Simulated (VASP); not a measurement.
# La (P6_3/mmc) in VASP: single point with PBEsol

Aim: the single point of La with PBEsol.

All numbers are computed with VASP 6.6.1; they aren't measurements. Logs are shortened: lines on timing, memory, paths and dates and some standing lists are left out, and cuts for length are marked.

## (1) The cell of the first run

The structure is hexagonal, space group P6_3/mmc (No. 194). The conventional cell has a = 3.750 Å, b = 3.750 Å, c = 6.070 Å, α = 90.00°, β = 90.00°, γ = 120.00°. La (site symmetry -6m2) has 12 La at 3.73 to 3.75 Å within 4.9 Å.

## (2) Single point, PBEsol

Contents of INCAR:

```
SYSTEM = La
PREC = Accurate ; ENCUT = 500
EDIFF = 1E-6 ; ISMEAR = -1
SIGMA = 0.05 ; LREAL = .False.
LASPH = .True. ; NELM = 200
ALGO = Normal ; ISIF = 2
LWAVE = .False. ; LCHARG = .False.
GGA = PS ; NBANDS = 18
GGA_COMPAT = .False. ; LMAXMIX = 6
```

Contents of KPOINTS:

```
regular mesh
0
Gamma
  10 10 6
  0 0 0
```

Contents of POSCAR:

```
La
1.0
    3.7500000000      0.0000000000      0.0000000000
   -1.8750000000      3.2475950000      0.0000000000
    0.0000000000      0.0000000000      6.0700000000
La
2
Direct
    0.3333333333      0.6666666667      0.2500000000
    0.6666666667      0.3333333333      0.7500000000
```

Potentials or basis: VASP PAW PBE potentials, release 64 (La).

Command:

```bash
cat potpaw_PBE.64/La/POTCAR > POTCAR
mpirun -np 1 vasp_std > vasp.out
```

OUTCAR:

```text
SYSTEM = La
   PREC = Accurate
   ENCUT = 500
   EDIFF = 1E-6
   ISMEAR = -1
   LREAL = .False.
   LASPH = .True.
   NELM = 200
   ISIF = 2
   GGA = PS

 ion  position               nearest neighbor table
   1  0.333  0.667  0.250-
   2  0.667  0.333  0.750-

  LATTYP: Found a hexagonal cell.
 ALAT       =     3.7500000000
 C/A-ratio  =     1.6186666667

  Lattice vectors:

 A1 = (   3.7500000000,   0.0000000000,   0.0000000000)
 A2 = (  -1.8750000000,   3.2475950000,   0.0000000000)
 A3 = (   0.0000000000,   0.0000000000,   6.0700000000)

Analysis of symmetry for initial positions (statically):
=====================================================================
 Subroutine PRICEL returns:
 Original cell was already a primitive cell.

 Routine SETGRP: Setting up the symmetry group for a
 hexagonal supercell.

 Subroutine GETGRP returns: Found 24 space group operations
 (whereof 12 operations were pure point group operations)
 out of a pool of 24 trial point group operations.

The static configuration has the point symmetry D_3d.
 The point group associated with its full space group is D_6h.

Analysis of symmetry for dynamics (positions and initial velocities):
=====================================================================
 Subroutine PRICEL returns:
 Original cell was already a primitive cell.

 Routine SETGRP: Setting up the symmetry group for a
 hexagonal supercell.

 Subroutine GETGRP returns: Found 24 space group operations
 (whereof 12 operations were pure point group operations)
 out of a pool of 24 trial point group operations.

The dynamic configuration has the point symmetry D_3d.
 The point group associated with its full space group is D_6h.

 Subroutine INISYM returns: Found 24 space group operations
 (whereof 12 operations are pure point group operations),
 and found     1 'primitive' translations

----------------------------------------------------------------------------------------

                                     Primitive cell

  volume of cell :      73.9234

  direct lattice vectors                    reciprocal lattice vectors
     3.750000000  0.000000000  0.000000000     0.266666667  0.153960084  0.000000000
    -1.875000000  3.247595000  0.000000000     0.000000000  0.307920169  0.000000000
     0.000000000  0.000000000  6.070000000     0.000000000  0.000000000  0.164744646

  length of vectors
     3.750000000  3.749999771  6.070000000     0.307920150  0.307920169  0.164744646

  position of ions in fractional coordinates (direct lattice)
     0.333333333  0.666666667  0.250000000
     0.666666667  0.333333333  0.750000000

  ion indices of the primitive-cell ions
   primitive index   ion index
                 1           1
                 2           2

----------------------------------------------------------------------------------------

 KPOINTS: regular mesh

Automatic generation of k-mesh.
 Grid dimensions read from file:
 generate k-points for:   10   10    6

 Generating k-lattice:

  Cartesian coordinates                     Fractional coordinates (reciprocal lattice)
     0.026666667  0.015396008  0.000000000     0.100000000 -0.000000000  0.000000000
     0.000000000  0.030792017  0.000000000     0.000000000  0.100000000  0.000000000
     0.000000000  0.000000000  0.027457441     0.000000000  0.000000000  0.166666667

  Length of vectors
     0.030792015  0.030792017  0.027457441

  Shift w.r.t. Gamma in fractional coordinates (k-lattice)
     0.000000000  0.000000000  0.000000000

 Subroutine IBZKPT returns following result:
 ===========================================

 Found     56 irreducible k-points:

 Following reciprocal coordinates:
            Coordinates               Weight
  0.000000  0.000000  0.000000      1.000000
  0.100000 -0.000000  0.000000      6.000000
  0.200000 -0.000000  0.000000      6.000000
  0.300000 -0.000000  0.000000      6.000000
  0.400000 -0.000000  0.000000      6.000000
  0.500000 -0.000000  0.000000      3.000000
[... 16 lines left out ...]
  0.300000  0.100000  0.166667     24.000000
  0.400000  0.100000  0.166667     24.000000
 [... further k-points ...]
   k-points           NKPTS =     56   k-points in BZ     NKDIM =     56   number of bands    NBANDS=     18
   number of dos      NEDOS =    301   number of ions     NIONS =      2
   total plane-waves  NPLWV =  37632
   dimension x,y,z NGX =    28 NGY =   28 NGZ =   48
   dimension x,y,z NGXF=    56 NGYF=   56 NGZF=   96
   ions per type =               2
   NGX,Y,Z   is equivalent  to a cutoff of  12.41, 12.41, 13.15 a.u.
   NGXF,Y,Z  is equivalent  to a cutoff of  24.83, 24.83, 26.29 a.u.
 SYSTEM =  La
   PREC   = accura    normal or accurate (medium, high low for compatibility)
   ISTART =      0    job   : 0-new  1-cont  2-samecut
   ICHARG =      2    charge: 1-file 2-atom 10-const
   ISPIN  =      1    spin polarized calculation?
   LNONCOLLINEAR =      F non collinear calculations
   LSORBIT =      F    spin-orbit coupling
   LASPH  =      T    aspherical Exc in radial PAW
   ENCUT  =  500.0 eV  36.75 Ry    6.06 a.u.   6.84  6.84 11.07*2*pi/ulx,y,z
   NELM   =    200;   NELMIN=  2; NELMDL= -5     # of ELM steps
   EDIFF  = 0.1E-05   stopping-criterion for ELM
   LREAL  =      F    real-space projection
   EDIFFG = 0.1E-04   stopping-criterion for IOM
   NSW    =      0    number of steps for IOM
   IBRION =     -1    ionic relax: 0-MD 1-quasi-New 2-CG
   NFREE  =      0    steps in history (QN), initial steepest desc. (CG)
   ISIF   =      2    stress and relaxation
   ISYM   =      2    0-nonsym 1-usesym 2-fastsym
   POTIM  = 0.5000    time-step for ionic-motion
   TEBEG  =    0.0;   TEEND  =   0.0 temperature during run
   PSTRESS=    0.0 pullay stress
   NELECT =      22.0000    total number of electrons
   NUPDOWN=      -1.0000    fix difference up-down
   EMIN   =  10.00;   EMAX   =-10.00  energy-range for DOS
   EFERMI =   0.00;   METHOD = LEGACY
   ISMEAR =    -1;   SIGMA  =   0.05  broadening in eV -4-tet -1-fermi 0-gaus
   EFERMI_NEDOS =   21; number of points for ismear=-14 and -15
   IALGO  =     38    algorithm
   IMIX   =      4    mixing-type and parameters
     AMIX     =   0.40;   BMIX     =  1.00
     AMIX_MAG =   1.60;   BMIX_MAG =  1.00
  volume/ion in A,a.u.               =      36.96       249.43
  Fermi-wavevector in a.u.,A,eV,Ry     =   1.093004  2.065478 16.254308  1.194658
  Thomas-Fermi vector in A             =   2.229281
   LORBIT       =      0    0 simple, 1 ext, 2 COOP (PROOUT), +10 PAW based schemes
   GGA     = PS    functional components
   LHFCALC =     F    Hartree Fock is set to
   AEXX    =    0.0000 exact exchange contribution
   IVDW    =     0    specifies the selected vdW correction
   LEPSILON=     F    determine dielectric tensor
   LRPA    =     F    only Hartree local field effects (RPA)
 non-spin polarized calculation
  energy-cutoff  :      500.00
  volume of cell :       73.92
 maximum number of plane-waves:      1898
 NGX is ok and might be reduce to    28

 number of electron      21.9999996 magnetization

 Free energy of the ion-electron system (eV)
  ---------------------------------------------------
  ext. energy  EPLUGINS =         0.00000000
  ---------------------------------------------------
  free energy    TOTEN  =       -10.61315595 eV

  energy without entropy =      -10.58171311  energy(sigma->0) =      -10.59743453

 E-fermi :   7.7659     XC(G=0):  -9.7027

 val. band max:        7.7652147471   @ k =   0.2000   0.1000   0.0000
 cond. band min:       7.7983685468   @ k =   0.3000   0.3000   0.3333
 fundamental gap:      0.0331537997
 Fermi energy:         7.7658729644

 k-point     1 :       0.0000    0.0000    0.0000
  band No.  band energies     occupation
      1     -25.0594      2.00000
      2     -24.8521      2.00000
      3      -9.4034      2.00000
      4      -8.1821      2.00000
      5      -8.1821      2.00000
      6      -7.9924      2.00000
[... 10 lines left out ...]
     17       9.4803      0.00000
     18       9.5714      0.00000

 k-point     2 :       0.1000   -0.0000    0.0000
  band No.  band energies     occupation
      1     -25.0431      2.00000
      2     -24.8444      2.00000
      3      -9.3606      2.00000
      4      -8.2935      2.00000
      5      -8.2167      2.00000
      6      -8.1066      2.00000
[... 10 lines left out ...]
     17       9.4881      0.00000
     18       9.5048      0.00000

 k-point     3 :       0.2000   -0.0000    0.0000
  band No.  band energies     occupation
      1     -24.9987      2.00000
      2     -24.8251      2.00000
      3      -9.2396      2.00000
      4      -8.5781      2.00000
      5      -8.3874      2.00000
      6      -8.3019      2.00000
[... 10 lines left out ...]
     17       9.5577      0.00000
     18       9.5990      0.00000

 k-point     4 :       0.3000   -0.0000    0.0000
  band No.  band energies     occupation
      1     -24.9398      2.00000
      2     -24.8045      2.00000
      3      -9.0635      2.00000
      4      -8.9158      2.00000
      5      -8.7053      2.00000
      6      -8.3998      2.00000
[... 375 lines left out ...]
      4      -8.7178      2.00000
      5      -8.6378      2.00000
      6      -8.3567      2.00000
[... 10 lines left out ...]
     17       9.6060      0.00000
     18       9.6326      0.00000

 k-point    23 :       0.3000    0.1000    0.1667
  band No.  band energies     occupation
      1     -24.8963      2.00000
      2     -24.8031      2.00000
      3      -9.1364      2.00000
      4      -8.9425      2.00000
      5      -8.7543      2.00000
      6      -8.4700      2.00000
[... 10 lines left out ...]
     17       9.6182      0.00000
     18       9.6688      0.00000

 k-point    24 :       0.4000    0.1000    0.1667
  band No.  band energies     occupation
      1     -24.8567      2.00000
      2     -24.7973      2.00000
      3      -9.2663      2.00000
      4      -9.0586      2.00000
      5      -8.6979      2.00000
      6      -8.5189      2.00000
[... 10 lines left out ...]
     17       9.6546      0.00000
     18       9.7159      0.00000

 [... further k-points ...]

------------------------ aborting loop because EDIFF is reached ----------------------------------------

  FORCE on cell =-STRESS in cart. coord.  units (eV):
  Direction    XX          YY          ZZ          XY          YZ          ZX
  --------------------------------------------------------------------------------------
  -------------------------------------------------------------------------------------
  Total       -0.8130781     -0.8130780     -0.7886713      0.0000000     -0.0000000     -0.0000000
  in kB      -17.6222372    -17.6222343    -17.0932562      0.0000000     -0.0000000     -0.0000000
  external PRESSURE =     -17.4459092 kB  Pullay stress =       0.0000000 kB

 VOLUME and BASIS-vectors are now :
 -----------------------------------------------------------------------------
  energy-cutoff  :      500.00
  volume of cell :       73.92
      direct lattice vectors                 reciprocal lattice vectors
     3.750000000  0.000000000  0.000000000     0.266666667  0.153960084  0.000000000
    -1.875000000  3.247595000  0.000000000     0.000000000  0.307920169  0.000000000
     0.000000000  0.000000000  6.070000000     0.000000000  0.000000000  0.164744646

 POSITION                                       TOTAL-FORCE (eV/Angst)
 -----------------------------------------------------------------------------------
     -0.00000      2.16506      1.51750         0.000000     -0.000000      0.000000
      1.87500      1.08253      4.55250        -0.000000      0.000000      0.000000
 -----------------------------------------------------------------------------------
    total drift:                               -0.000000      0.000000     -0.000000

  FREE ENERGIE OF THE ION-ELECTRON SYSTEM (eV)
  ---------------------------------------------------
  free  energy   TOTEN  =       -10.6131559501 eV

  energy  without entropy=      -10.5817131110  energy(sigma->0) =      -10.59743453
```

It took 73 s on 1 thread of Intel Xeon (Emerald Rapids), shared host; peak memory 0.23 GiB.

What came out:

| Item | Value |
| --- | --- |
| Free energy | -10.6132 eV |
| Pressure | -1.7 GPa |
| Band gap on the k mesh | zero (bands 11 and 12 overlap by 1.50 eV) |

Caveat: the PAW data sets were made with another functional, which shifts forces and pressure a little; spin-orbit coupling is left out, which moves the levels of the heavy elements.

The gap in the log of VASP goes by the Fermi energy; the results here count the filled bands.